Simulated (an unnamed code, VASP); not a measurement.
## One calculation of Ni, two programs

INCAR

```
SYSTEM = Ni
PREC = Accurate ; ENCUT = 520
EDIFF = 1E-6 ; ISMEAR = -1
SIGMA = 0.1 ; LREAL = .FALSE.
LASPH = .TRUE. ; NELM = 150
ALGO = Normal ; ISIF = 2
LWAVE = .FALSE. ; LCHARG = .FALSE.
ISPIN = 2 ; MAGMOM = 1 1 1 1 1 1
LORBIT = 11 ; LMAXMIX = 4
LDIPOL = .TRUE. ; IDIPOL = 3
DIPOL = 0.5 0.5 0.500 ; GGA = PS
NBANDS = 43
```

File KPOINTS:

```
Automatic mesh
0
G
  15 15 1
  0 0 0
```

File POSCAR:

```
Ni
1.0
    2.4497645824      0.0000000000      0.0000000000
   -1.2248822912      2.1215583616      0.0000000000
    0.0000000000      0.0000000000     26.0011000000
Ni
6
Direct
    0.1666666665      0.3333333335      0.3076788667
    0.5000000005      0.9999999995      0.3846073199
    0.8333333335      0.6666666665      0.4615357731
    0.1666666665      0.3333333335      0.5384642262
    0.5000000005      0.9999999995      0.6153926801
    0.8333333335      0.6666666665      0.6923211333
```

Input for the unnamed code:

```yaml
crystal:
  lattice:
    - [2.4497645824, 0.0, 0.0]
    - [-1.2248822912, 2.1215583616, 0.0]
    - [0.0, 0.0, 26.0011]
  atoms:
    - { symbol: Ni, position: [0.1666666665, 0.3333333335, 0.3076788667], spin: 1.0 }
    - { symbol: Ni, position: [0.5000000005, 0.9999999995, 0.3846073199], spin: 1.0 }
    - { symbol: Ni, position: [0.8333333335, 0.6666666665, 0.4615357731], spin: 1.0 }
    - { symbol: Ni, position: [0.1666666665, 0.3333333335, 0.5384642262], spin: 1.0 }
    - { symbol: Ni, position: [0.5000000005, 0.9999999995, 0.6153926801], spin: 1.0 }
    - { symbol: Ni, position: [0.8333333335, 0.6666666665, 0.6923211333], spin: 1.0 }
magnetization:
  spin_polarized: true
kpoints:
  mp_grid: { grid: [15, 15, 1] }
scf:
  occupations: { method: fermi_dirac, width: 0.1 }
hamiltonian:
  xc: pbesol
  pseudopotentials: { kind: paw }
output:
  forces: true
  stress: true
  eigenvalues: true
  populations: true
efield:
  axis: 3
  amplitude: 0
  dipole_correction: true
```

Alike in both runs: task single point; functional PBEsol; k mesh 15 × 15 × 1; occupations fermi-dirac, width 0.1 eV; collinear spin.

```csv
,VASP,unnamed code
version,VASP 6.6.1,unnamed code
potentials or method,"VASP PAW PBE potentials, release 64 (Ni)","PAW with the unnamed code's default frozen-core files, scalar-relativistic"
plane-wave cutoff (eV),520,420
valence electrons in the cell,60,108
```

|  | VASP | unnamed code | unnamed code less VASP |
| --- | --- | --- | --- |
| rms of the force components (eV/Å) | 0.073 | 0.074 | +0.0012 |
| net moment per atom (μB) | 0.63 | 0.65 | +0.014 |
| size of the moment on the site where the two differ most (μB) | 0.65 | 0.70 | +0.043 |

VASP's potentials were made for PBE, not for PBEsol. Site moments also hang on the region over which each program counts them. Atom by atom the forces differ by 0.001 eV/Å (rms over components). With one functional, cell and mesh, what is left measures potentials, basis and numerics. VASP's potentials hold 60 valence electrons a cell and the unnamed code's 108, so a difference there can come from the potentials and not from the codes.

How long it took:

|  | unnamed code | VASP |
| --- | --- | --- |
| wall time | 56 s | not given |
| run on | 3 threads | 1 core |
| processor | Arm Neoverse V1 | Intel Xeon 6975P-C (Granite Rapids) |
| launch command | `dft run input.yaml --threads 3 --pin off --max-ram 9216MiB --backend cpu --events-out ev --progress --plain --runs-dir out` | `mpirun -np 1 vasp_std > vasp.out` |

Each run was timed once on a shared host, so it is rough. A time includes anything else that the run computed. The unnamed code was a development build.
